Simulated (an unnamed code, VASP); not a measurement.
## MoSe in VASP and in the unnamed code

```
Mo Se
1.0
     4.00507    0.00000    0.00000
    -2.00254    3.46850    0.00000
     0.00000    0.00000    6.81914
Mo Se
2 2
Direct
  0.00000 0.00000 0.00000
  0.00000 0.00000 0.50000
  0.33333 0.66667 0.25000
  0.66667 0.33333 0.75000
```

Alike in both runs: task single point; functional r2SCAN; k mesh 12 × 12 × 6; occupations gaussian, width 0.1 eV; no spin polarisation; Hubbard terms Mo d U = 4.38 eV.

|  | VASP | unnamed code |
| --- | --- | --- |
| version | VASP 6.6.1 | unnamed code |
| potentials or method | VASP PAW PBE potentials, release 64 (Mo_sv, Se) | scalar-relativistic, plane waves, PAW |
| plane-wave cutoff (eV) | 520 | 500 |
| valence electrons in the cell | 40 | 60 |

|  | VASP | unnamed code | unnamed code less VASP |
| --- | --- | --- | --- |
| pressure (GPa) | -11.3 | -10.0 | +1.26 |
| traceless stress, the component that is largest in VASP (GPa) | 0.12 | 0.03 | -0.095 |

VASP's potentials were made for PBE, not for r2SCAN. The programs project onto different local orbitals, so the same U acts differently, and such runs can settle in different states. VASP's potentials hold 40 valence electrons a cell and the unnamed code's 60, so a difference there can come from the potentials and not from the codes.

Run times:

|  | VASP | unnamed code |
| --- | --- | --- |
| wall time | not given | 33 s |
| run on | 1 core | 1 thread |
| processor | Intel Xeon 8259CL | Intel Xeon Platinum 8488C (Sapphire Rapids) |
| launch command | `mpirun -np 1 vasp_std > vasp.out` | `dft run input.yaml --threads 1 --pin off --max-ram 2560MiB --backend cpu --events-out ev --progress --plain --runs-dir out` |

Each run was timed once on a host shared with other jobs, which can slow it. A run may also have computed things that aren't shown. The unnamed code was a development build.
